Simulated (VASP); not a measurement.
# I (Im-3m) in VASP: a series of runs, part 2 of 2

VASP 6.6.1. Earlier steps stand in the parts before.

### Step 3. Electric field gradients, PBE (36.94 Å³/atom)

This run uses another cell than the first one, of 36.94 Å³/atom.

Contents of INCAR:

```
PREC = Accurate
ENCUT = 520
EDIFF = 1E-8
ISMEAR = -1
SIGMA = 0.03
LREAL = False
LASPH = True
NELM = 60
ALGO = Normal
ISIF = 2
LWAVE = False
LCHARG = False
GGA = PE
LEFG = True
NBANDS = 10
```

Contents of KPOINTS:

```
Automatic mesh
0
Gamma
  14 14 14
```

Contents of POSCAR:

```
I
1.0
   -2.0979798823      2.0979798823      2.0979798823
    2.0979798823     -2.0979798823      2.0979798823
    2.0979798823      2.0979798823     -2.0979798823
I
1
Direct
    0.0000000000      0.0000000000      0.0000000000
```

Potentials or basis: VASP PAW PBE potentials, release 64 (I).

Run with:

```sh
$ cat potpaw_PBE.64/I/POTCAR > POTCAR
$ mpirun -np 1 vasp_std > vasp.out
```

OUTCAR:

```text
PREC = Accurate
   ENCUT = 520
   EDIFF = 1E-8
   ISMEAR = -1
   LREAL = False
   LASPH = True
   NELM = 60
   ISIF = 2
   GGA = PE

 ion  position               nearest neighbor table
   1  0.000  0.000  0.000-

  LATTYP: Found a body centered cubic cell.
 ALAT       =     4.1959597646

  Lattice vectors:

 A1 = (  -2.0979798823,   2.0979798823,   2.0979798823)
 A2 = (   2.0979798823,  -2.0979798823,   2.0979798823)
 A3 = (   2.0979798823,   2.0979798823,  -2.0979798823)

Analysis of symmetry for initial positions (statically):
=====================================================================
 Subroutine PRICEL returns:
 Original cell was already a primitive cell.

 Routine SETGRP: Setting up the symmetry group for a
 body centered cubic supercell.

 Subroutine GETGRP returns: Found 48 space group operations
[... 491 lines left out ...]
  external PRESSURE =      -6.4590446 kB  Pullay stress =       0.0000000 kB

 VOLUME and BASIS-vectors are now :
 -----------------------------------------------------------------------------
  energy-cutoff  :      520.00
  volume of cell :       36.94
      direct lattice vectors                 reciprocal lattice vectors
    -2.097979882  2.097979882  2.097979882     0.000000000  0.238324497  0.238324497
     2.097979882 -2.097979882  2.097979882     0.238324497  0.000000000  0.238324497
     2.097979882  2.097979882 -2.097979882     0.238324497  0.238324497  0.000000000

 POSITION                                       TOTAL-FORCE (eV/Angst)
 -----------------------------------------------------------------------------------
      0.00000      0.00000      0.00000         0.000000     -0.000000      0.000000
 -----------------------------------------------------------------------------------
    total drift:                                0.000000      0.000000      0.000000

  FREE ENERGIE OF THE ION-ELECTRON SYSTEM (eV)
  ---------------------------------------------------
  free  energy   TOTEN  =        -1.0549879127 eV

  energy  without entropy=       -1.0472734997  energy(sigma->0) =       -1.05113071

 Electric field gradients (V/A^2)
---------------------------------------------------------------------
 ion       V_xx      V_yy      V_zz      V_xy      V_xz      V_yz
---------------------------------------------------------------------
   1      -0.000    -0.000     0.000     0.000     0.000     0.000
---------------------------------------------------------------------

 Electric field gradients after diagonalization (V/A^2)
 (convention: |V_zz| > |V_xx| > |V_yy|)
----------------------------------------------------------------------
 ion       V_xx      V_yy      V_zz     asymmetry (V_yy - V_xx)/ V_zz
----------------------------------------------------------------------
   1      -0.000    -0.000     0.000       0.000
----------------------------------------------------------------------

           NMR quadrupolar parameters

 Cq : quadrupolar parameter    Cq=e*Q*V_zz/h
 eta: asymmetry parameters     (V_yy - V_xx)/ V_zz
 Q  : nuclear electric quadrupole moment in mb (millibarn)
----------------------------------------------------------------------
 ion       Cq(MHz)       eta       Q (mb)
----------------------------------------------------------------------
   1       0.000       0.000       1.000
----------------------------------------------------------------------
```

OSZICAR:

```text
N       E                     dE             d eps       ncg     rms          rms(c)
DAV:   1     0.197073684101E+02    0.19707E+02   -0.24563E+03  2080   0.495E+02
DAV:   2    -0.258430823119E+00   -0.19966E+02   -0.19566E+02  2660   0.833E+01
DAV:   3    -0.104697627751E+01   -0.78855E+00   -0.77631E+00  2544   0.164E+01
DAV:   4    -0.105412181532E+01   -0.71455E-02   -0.71414E-02  2656   0.195E+00
DAV:   5    -0.105420220463E+01   -0.80389E-04   -0.80387E-04  2534   0.188E-01    0.324E+00
DAV:   6    -0.105429180990E+01   -0.89605E-04   -0.18166E-03  2470   0.211E-01    0.198E+00
DAV:   7    -0.105498795667E+01   -0.69615E-03   -0.34289E-03  2342   0.298E-01    0.112E-01
DAV:   8    -0.105498789422E+01    0.62449E-07   -0.16655E-04  2374   0.625E-02    0.156E-02
DAV:   9    -0.105498846305E+01   -0.56883E-06   -0.34486E-06  2592   0.128E-02    0.588E-03
DAV:  10    -0.105498790648E+01    0.55657E-06   -0.10310E-06  2462   0.439E-03    0.493E-03
DAV:  11    -0.105498786432E+01    0.42158E-07   -0.21432E-07  2370   0.280E-03    0.106E-03
DAV:  12    -0.105498787794E+01   -0.13620E-07   -0.30092E-09  1690   0.352E-04    0.753E-04
DAV:  13    -0.105498791133E+01   -0.33384E-07   -0.14981E-09  1274   0.197E-04    0.149E-04
DAV:  14    -0.105498791266E+01   -0.13346E-08   -0.18179E-10  1204   0.723E-05
   1 F= -.10549879E+01 E0= -.10511307E+01  d E =-.771441E-02
```

stdout:

```text
POSCAR found type information on POSCAR I
 POSCAR found :  1 types and       1 ions
 scaLAPACK will be used
 LDA part: xc-table for (Slater+PW92), standard interpolation
 POSCAR, INCAR and KPOINTS ok, starting setup
 FFT: planning ... GRIDC
 FFT: planning ... GRID_SOFT
 FFT: planning ... GRID
 WAVECAR not read
 entering main loop
ion   1
```

It took 29 s on 1 thread of Intel Xeon 8481C, shared host; peak memory 0.18 GiB.

Results:

| Item | Value |
| --- | --- |
| Free energy | -1.0550 eV |
| Pressure | -0.6 GPa |
| Band gap on the k mesh | zero (an odd number of electrons rules out a gap without spin polarisation) |
| Largest electric field gradient by atom | under 0.05 V/Å² on every atom |

Levels at points of the mesh, in eV from the Fermi level:
```csv
k point,band 2,band 3,band 4,band 5,band 6,band 7
"(0.00, 0.00, 0.00)",0.74,0.74,0.74,6.74,9.74,9.74
"(0.50, 0.00, 0.00)",-4.25,-0.80,0.44,5.76,7.21,12.77
"(0.50, 0.50, 0.50)",-2.50,-2.50,-2.50,4.61,4.61,15.95
```

Caveat: spin-orbit coupling is left out, which moves the levels of the heavy elements; an odd number of electrons without spin polarisation forces a metal; a magnetic or distorted state may lie lower.
